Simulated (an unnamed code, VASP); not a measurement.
CuSbSe4 in VASP and in the unnamed code

Contents of INCAR:

```
SYSTEM = CuSbSe4
PREC     = Accurate       ! precision mode
ENCUT    = 600            ! plane-wave cutoff, eV
EDIFF    = 1E-6           ! SCF threshold, eV
ISMEAR   = 0              ! smearing method
SIGMA    = 0.1            ! smearing width, eV
LREAL    = .FALSE.        ! projectors in reciprocal space
LASPH    = .TRUE.         ! aspherical terms in the spheres
NELM     = 80             ! most SCF steps
ALGO     = Normal         ! electronic algorithm
ISIF     = 3              ! what is computed and relaxed
LWAVE    = .FALSE.        ! write WAVECAR
LCHARG   = .FALSE.        ! write CHGCAR
GGA      = PE             ! functional
IBRION   = 2              ! ionic algorithm
NSW      = 100            ! ionic steps
EDIFFG   = -0.01          ! ionic threshold
```

The input KPOINTS:

```
Automatic mesh
0
G
  6 6 6
  0 0 0
```

POSCAR

```
CuSbSe4
1.0
    5.1667795417      0.0000000000      0.0000000000
    0.0000000000      5.1667795417      0.0000000000
    0.0000000000      0.0000000000      5.4757720835
Cu Sb Se
1 1 4
Direct
    0.0000000000      0.0000000000      0.0554167948
    0.5000000000      0.5000000000      0.3463066638
    0.5000000000      0.0000000000      0.0524412651
    0.0000000000      0.5000000000      0.0524412651
    0.5000000000      0.0000000000      0.5743351455
    0.0000000000      0.5000000000      0.5743351455
```

Input for the unnamed code:

```yaml
crystal:
  lattice:
    - [5.1667795417, 0.0, 0.0]
    - [0.0, 5.1667795417, 0.0]
    - [0.0, 0.0, 5.4757720835]
  atoms:
    - { symbol: Cu, position: [0.0, 0.0, 0.0554167948] }
    - { symbol: Sb, position: [0.5, 0.5, 0.3463066638] }
    - { symbol: Se, position: [0.5, 0.0, 0.0524412651] }
    - { symbol: Se, position: [0.0, 0.5, 0.0524412651] }
    - { symbol: Se, position: [0.5, 0.0, 0.5743351455] }
    - { symbol: Se, position: [0.0, 0.5, 0.5743351455] }
basis:
  ecutwfc: 420
kpoints:
  mp_grid: { grid: [6, 6, 6] }
hamiltonian:
  xc: pbe
scf:
  occupations: { method: gaussian, width: 0.1 }
output:
  forces: true
  stress: true
  eigenvalues: true
relax:
  adjacent_minimum: "off"
  f_tol: 0.01
  max_steps: 80
  cell: { stress_tol: 0.05 }
```

Alike in both runs: task relaxation of cell and atoms; functional PBE; k mesh 6 × 6 × 6; occupations gaussian, width 0.1 eV; no spin polarisation.

|  | VASP | unnamed code |
| --- | --- | --- |
| version | VASP 6.6.1 | unnamed code |
| potentials or method | VASP PAW PBE potentials, release 64 (Cu, Sb, Se) | scalar-relativistic, plane waves, PAW |
| plane-wave cutoff (eV) | 600 | 420 |
| valence electrons in the cell | 40 | 98 |

The unnamed code gave:

- gap on the k mesh at the Fermi level, each at its own relaxed structure (eV): none
- relaxed volume (Å³/atom): 24.48
- relaxed length of the cell vector where the two differ most in proportion (Å): 5.172

Question: Which values does VASP return?

Answer: gap on the k mesh at the Fermi level, each at its own relaxed structure (eV): none; relaxed volume (Å³/atom): 24.46; relaxed length of the cell vector where the two differ most in proportion (Å): 5.170.

A gap of «none» marks a metal or a gap that the smearing closes. VASP's potentials hold 40 valence electrons a cell and the unnamed code's 98, so a difference there can come from the potentials and not from the codes.

Neither program's run includes spin-orbit coupling.

Time and hardware:

- unnamed code: 228 s of wall time on 1 thread of an Arm Neoverse V1, started by `dft run input.yaml --threads 1 --pin off --max-ram 2560MiB --backend cpu --events-out ev --progress --plain --runs-dir out`.

Each time is that of a single run on a shared host, so it is rough. The unnamed code's time covers its whole relaxation, of 6 steps. The unnamed code was a development build. These times show the scale of the cost.
